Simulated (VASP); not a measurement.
# H4CO in VASP: single point with r2SCAN+D3(BJ)

Aim: the single point of H4CO with r2SCAN+D3(BJ).

Program: VASP 6.6.1. These are calculated values, not measurements. Logs are shortened: lines on timing, memory, paths and dates and some standing lists are left out, and cuts for length are marked.

## 1. The cell of the first run

The cell holds a disordered packing, 36 atoms: a = 7.619 Å, b = 7.619 Å, c = 7.619 Å, α = 90.00°, β = 90.00°, γ = 90.00°.

## 2. Single point, r2SCAN+D3(BJ)

Input file POSCAR:

```
H4CO
1.0
    7.6185600000      0.0000000000      0.0000000000
    0.0000000000      7.6185600000      0.0000000000
    0.0000000000      0.0000000000      7.6185600000
C O H
6 6 24
Direct
    0.6084876932      0.5342873194      0.3023931032
    0.9256211148      0.9437610257      0.0742003738
    0.1868725848      0.3270696825      0.5107001848
    0.5108445691      0.9684113533      0.6963520665
    0.1229366179      0.3992486769      0.0184286794
    0.0699607275      0.8685630880      0.5412440146
    0.6131473664      0.3533082367      0.3530982233
    1.0894053469      0.8434402302      0.0850029402
    0.2729124664      0.2374595724      0.3721306914
    0.4241352697      0.8083023564      0.7488685526
    0.2115229125      0.2406622774      0.0120495212
    0.2029648648      0.7905037172      0.4361716650
    0.4694456695      0.5786789105      0.2824549521
    0.7318705897      0.3140488491      0.3641501806
    0.6775164861      0.6222304477      0.3975816952
    0.6658607401      0.5380281838      0.1768838206
    0.8331364457      0.8592962450      0.1390157720
    1.1633432040      0.9011282972      0.0015619750
    0.9274849840      1.0831705729      0.1326497396
    0.8927540113      0.9558630502     -0.0601688508
    0.0466623614      0.2928899950      0.5092169649
    0.3948121430      0.2689353369      0.3841408350
    0.2450200563      0.2877184140      0.6339124454
    0.1873844926      0.4712964130      0.4907882855
    0.5307564684      1.0557375672      0.8153640583
    0.3628113449      0.7713662424      0.6426936324
    0.6448331443      0.9436953965      0.6459357149
    0.4353578629      1.0468513735      0.5961231519
    0.0663642473      0.4199481267     -0.1069624706
    0.2377877184      0.2063907090      0.1321903352
    0.0069041919      0.4066910282      0.1137747816
    0.2039886803      0.5068936912      0.0378680486
    0.1356686828      0.9125871556      0.6581033686
    0.1733792213      0.8015688004      0.3118305822
    0.0244271883      0.9865250126      0.4777805780
   -0.0266585811      0.7706705729      0.5711446783
```

Input file INCAR.step1:

```
  PREC = Accurate
  ENCUT = 580
  ISMEAR = -1
  SIGMA = 0.05
  LREAL = Auto
  LASPH = True
  NELM = 120
  NBANDS = 66
  GGA = PE
  ALGO = Normal
  EDIFF = 1E-5
  LWAVE = True
  LCHARG = False
  GGA_COMPAT = False
```

Input file INCAR.step2:

```
  PREC = Accurate
  ENCUT = 580
  EDIFF = 1E-6
  ISMEAR = -1
  SIGMA = 0.05
  LREAL = Auto
  LASPH = True
  NELM = 120
  ALGO = Normal
  ISIF = 2
  LWAVE = False
  LCHARG = False
  METAGGA = R2SCAN
  LMIXTAU = True
  IVDW = 12
  VDW_S6 = 1.0
  VDW_S8 = 0.78981345
  VDW_A1 = 0.49484001
  VDW_A2 = 5.73083694
  NBANDS = 66
  ISTART = 1
  GGA_COMPAT = False
```

Input file KPOINTS:

```
regular mesh
0
Gamma
  1 1 1
```

Potentials or basis: VASP PAW PBE potentials, release 64 (C, O, H).

Command:

```
cat potpaw_PBE.64/C/POTCAR potpaw_PBE.64/O/POTCAR potpaw_PBE.64/H/POTCAR > POTCAR
cp INCAR.step1 INCAR
mpirun -np 1 vasp_gam > vasp.out
cp INCAR.step2 INCAR
mpirun -np 1 vasp_gam > vasp.out
```

OUTCAR:

```text
PREC = Accurate
   ENCUT = 580
   EDIFF = 1E-6
   ISMEAR = -1
   LREAL = Auto
   LASPH = True
   NELM = 120
   ISIF = 2
   METAGGA = R2SCAN
   IVDW = 12
   ISTART = 1
 IVDW          = 12

 ion  position               nearest neighbor table
   1  0.608  0.534  0.302-  16 1.05  15 1.12  13 1.12   7 1.43
   2  0.926  0.944  0.074-  20 1.06  17 1.07  19 1.15   8 1.47
   3  0.187  0.327  0.511-  23 1.08  21 1.10  24 1.11   9 1.42
   4  0.511  0.968  0.696-  27 1.11  28 1.13  25 1.13  10 1.44
   5  0.123  0.399  0.018-  32 1.04  29 1.06  31 1.15  11 1.38
   6  0.070  0.869  0.541-  36 1.07  33 1.08  35 1.08  12 1.42
   7  0.613  0.353  0.353-  14 0.96   1 1.43
   8  0.089  0.843  0.085-  18 0.96   2 1.47
   9  0.273  0.237  0.372-  22 0.96   3 1.42
  10  0.424  0.808  0.749-  26 0.98   4 1.44
  11  0.212  0.241  0.012-  30 0.97   5 1.38
  12  0.203  0.791  0.436-  34 0.98   6 1.42
  13  0.469  0.579  0.282-   1 1.12
  14  0.732  0.314  0.364-   7 0.96
  15  0.678  0.622  0.398-   1 1.12
  16  0.666  0.538  0.177-   1 1.05
  17  0.833  0.859  0.139-   2 1.07
[... 17 lines left out ...]
  35  0.024  0.987  0.478-   6 1.08
  36  0.973  0.771  0.571-   6 1.07

  LATTYP: Found a simple cubic cell.
 ALAT       =     7.6185600000

  Lattice vectors:

 A1 = (   7.6185600000,   0.0000000000,   0.0000000000)
 A2 = (   0.0000000000,   7.6185600000,   0.0000000000)
 A3 = (   0.0000000000,   0.0000000000,   7.6185600000)

Analysis of symmetry for initial positions (statically):
=====================================================================
 Subroutine PRICEL returns:
 Original cell was already a primitive cell.

 Routine SETGRP: Setting up the symmetry group for a
 simple cubic supercell.

 Subroutine GETGRP returns: Found  1 space group operations
 (whereof  1 operations were pure point group operations)
 out of a pool of 48 trial point group operations.

The static configuration has the point symmetry C_1 .

Analysis of symmetry for dynamics (positions and initial velocities):
=====================================================================
 Subroutine PRICEL returns:
 Original cell was already a primitive cell.

 Routine SETGRP: Setting up the symmetry group for a
 simple cubic supercell.

 Subroutine GETGRP returns: Found  1 space group operations
[... 148 lines left out ...]
   LREAL  =      T    real-space projection
   EDIFFG = 0.1E-04   stopping-criterion for IOM
   NSW    =      0    number of steps for IOM
   IBRION =     -1    ionic relax: 0-MD 1-quasi-New 2-CG
   NFREE  =      0    steps in history (QN), initial steepest desc. (CG)
   ISIF   =      2    stress and relaxation
   ISYM   =      2    0-nonsym 1-usesym 2-fastsym
   POTIM  = 0.5000    time-step for ionic-motion
   TEBEG  =    0.0;   TEEND  =   0.0 temperature during run
   PSTRESS=    0.0 pullay stress
   NELECT =      84.0000    total number of electrons
   NUPDOWN=      -1.0000    fix difference up-down
   EMIN   =  10.00;   EMAX   =-10.00  energy-range for DOS
   EFERMI =   0.00;   METHOD = LEGACY
   ISMEAR =    -1;   SIGMA  =   0.05  broadening in eV -4-tet -1-fermi 0-gaus
   EFERMI_NEDOS =   21; number of points for ismear=-14 and -15
   IALGO  =     38    algorithm
   IMIX   =      4    mixing-type and parameters
     AMIX     =   0.40;   BMIX     =  1.00
     AMIX_MAG =   1.60;   BMIX_MAG =  1.00
  volume/ion in A,a.u.               =      12.28        82.89
  Fermi-wavevector in a.u.,A,eV,Ry     =   0.941084  1.778391 12.049850  0.885639
  Thomas-Fermi vector in A             =   2.068560
   LORBIT       =      0    0 simple, 1 ext, 2 COOP (PROOUT), +10 PAW based schemes
   METAGGA = R2SCAN    functional components
   LHFCALC =     F    Hartree Fock is set to
   AEXX    =    0.0000 exact exchange contribution
   IVDW    =    12    specifies the selected vdW correction
   LEPSILON=     F    determine dielectric tensor
   LRPA    =     F    only Hartree local field effects (RPA)
 non-spin polarized calculation
  energy-cutoff  :      580.00
  volume of cell :      442.20
 maximum number of plane-waves:      6975
 NGX is ok and might be reduce to    60

 number of electron      83.9999993 magnetization

 Free energy of the ion-electron system (eV)
  ---------------------------------------------------
  ext. energy  EPLUGINS =         0.00000000
  ---------------------------------------------------
  free energy    TOTEN  =      -193.86557153 eV

  energy without entropy =     -193.86557153  energy(sigma->0) =     -193.86557153

 E-fermi :  -2.4115     XC(G=0):  -6.0735

 val. band max:       -3.6736958054   @ k =   0.0000   0.0000   0.0000
 cond. band min:       1.4778724739   @ k =   0.0000   0.0000   0.0000
 fundamental gap:      5.1515682793
 Fermi energy:        -2.4114786693

 k-point     1 :       0.0000    0.0000    0.0000
  band No.  band energies     occupation
      1     -24.9484      2.00000
      2     -24.4768      2.00000
      3     -24.4006      2.00000
      4     -24.0715      2.00000
      5     -24.0138      2.00000
      6     -23.7152      2.00000
[... 46 lines left out ...]
     53       4.9602      0.00000
     54       5.1564      0.00000
 [bands above 54 left out]

------------------------ aborting loop because EDIFF is reached ----------------------------------------

 Edisp (eV)   -0.54590

 E8    (eV) :    -0.0842

  FORCE on cell =-STRESS in cart. coord.  units (eV):
  Direction    XX          YY          ZZ          XY          YZ          ZX
  --------------------------------------------------------------------------------------
  -------------------------------------------------------------------------------------
  Total       0.74324    -3.29551     0.86359     1.89012    -1.19360    -0.70439
  in kB       2.69289   -11.94027     3.12897     6.84828    -4.32466    -2.55214
  external pressure =       -2.04 kB  Pullay stress =        0.00 kB

 VOLUME and BASIS-vectors are now :
 -----------------------------------------------------------------------------
  energy-cutoff  :      580.00
  volume of cell :      442.20
      direct lattice vectors                 reciprocal lattice vectors
     7.618560000  0.000000000  0.000000000     0.131258401  0.000000000  0.000000000
     0.000000000  7.618560000  0.000000000     0.000000000  0.131258401  0.000000000
     0.000000000  0.000000000  7.618560000     0.000000000  0.000000000  0.131258401

 POSITION                                       TOTAL-FORCE (eV/Angst)
 -----------------------------------------------------------------------------------
      4.63580      4.07050      2.30380        -0.713761      0.466753      0.684286
      7.05190      7.19010      0.56530         0.783024      0.449177      1.206130
      1.42370      2.49180      3.89080        -0.802524      0.610048     -0.455482
      3.89190      7.37790      5.30520         0.204917      1.068014      0.699302
      0.93660      3.04170      0.14040        -2.353465     -0.449760      0.602590
      0.53300      6.61720      4.12350         1.022621      0.129993     -0.520661
[... 28 lines left out ...]
      0.18610      7.51590      3.64000        -0.716655      0.233719     -0.244034
      7.41546      5.87140      4.35130        -0.874743     -0.097726      0.213175
 -----------------------------------------------------------------------------------
    total drift:                               -0.001445      0.006957      0.003377

  FREE ENERGIE OF THE ION-ELECTRON SYSTEM (eV)
  ---------------------------------------------------
  free  energy   TOTEN  =      -194.4114751450 eV

  energy  without entropy=     -194.4114751450  energy(sigma->0) =     -194.41147514
```

OUTCAR.step1:

```text
PREC = Accurate
   ENCUT = 580
   ISMEAR = -1
   LREAL = Auto
   LASPH = True
[... 359 lines left out ...]
      0.93660      3.04170      0.14040        -2.305489     -0.558900      0.652087
      0.53300      6.61720      4.12350         0.994180      0.076628     -0.566954
[... 28 lines left out ...]
      0.18610      7.51590      3.64000        -0.780633      0.412241     -0.300641
      7.41546      5.87140      4.35130        -1.032214     -0.245775      0.268371
 -----------------------------------------------------------------------------------
    total drift:                               -0.002339      0.004098      0.004356

  FREE ENERGIE OF THE ION-ELECTRON SYSTEM (eV)
  ---------------------------------------------------
  free  energy   TOTEN  =      -182.0436669004 eV

  energy  without entropy=     -182.0436669003  energy(sigma->0) =     -182.04366690
```

It took 6.9 min on 1 thread of Intel Xeon 8481C, shared host; peak memory 0.54 GiB.

Results:

| Property | Result |
| --- | --- |
| Free energy | -194.4115 eV |
| Pressure | -0.2 GPa |
| Largest force | 2.471 eV/Å |
| Band gap on the k mesh | 5.15 eV |
| Dispersion energy per atom | -0.015 eV |

Forces on the atoms (eV/Å):
```
C   -0.714  0.467  0.684
C    0.783  0.449  1.206
C   -0.803  0.610 -0.455
C    0.205  1.068  0.699
C   -2.353 -0.450  0.603
C    1.023  0.130 -0.521
O   -0.900 -0.024  0.562
O   -0.762  0.849  0.323
O   -0.504 -0.140 -0.098
O    0.090  0.760 -0.619
O    0.374 -1.277  0.073
O    0.495 -0.365 -0.152
H    0.811 -0.528  0.582
H    0.360 -0.015  0.016
H   -0.450 -0.488 -0.461
H    0.843  0.608 -1.328
H   -0.608  0.058  0.302
H    0.845  0.090 -0.327
H    0.313 -1.610 -0.341
H   -0.488  0.164 -1.112
H    0.167 -0.309  0.054
H    0.780 -0.046 -0.328
H   -0.015  0.115  0.617
H    0.367 -0.274  0.196
H   -0.419 -0.805 -0.839
H    0.143 -0.193  0.154
H   -0.331 -0.146 -0.120
H    0.400 -0.746  0.632
H   -0.605  0.123 -1.138
H    0.134  0.200  0.181
H    1.077 -0.268 -0.482
H    1.381  1.698  0.742
H    0.019  0.039  0.736
H   -0.068  0.120 -0.010
H   -0.717  0.234 -0.244
H   -0.875 -0.098  0.213
```

Stress tensor (GPa, compression positive):
```
 0.27  0.68 -0.26
 0.68 -1.19 -0.43
-0.26 -0.43  0.31
```

Levels at points of the mesh, in eV from the valence-band top:
```csv
k point,band 39,band 40,band 41,band 42,band 43,band 44,band 45,band 46
"(0.00, 0.00, 0.00)",-0.48,-0.34,-0.12,0.00,5.15,6.31,6.89,6.96
```

Caveat: the k points lie up to 0.82 Å⁻¹ apart; the PAW data sets were made with another functional, which shifts forces and pressure a little.
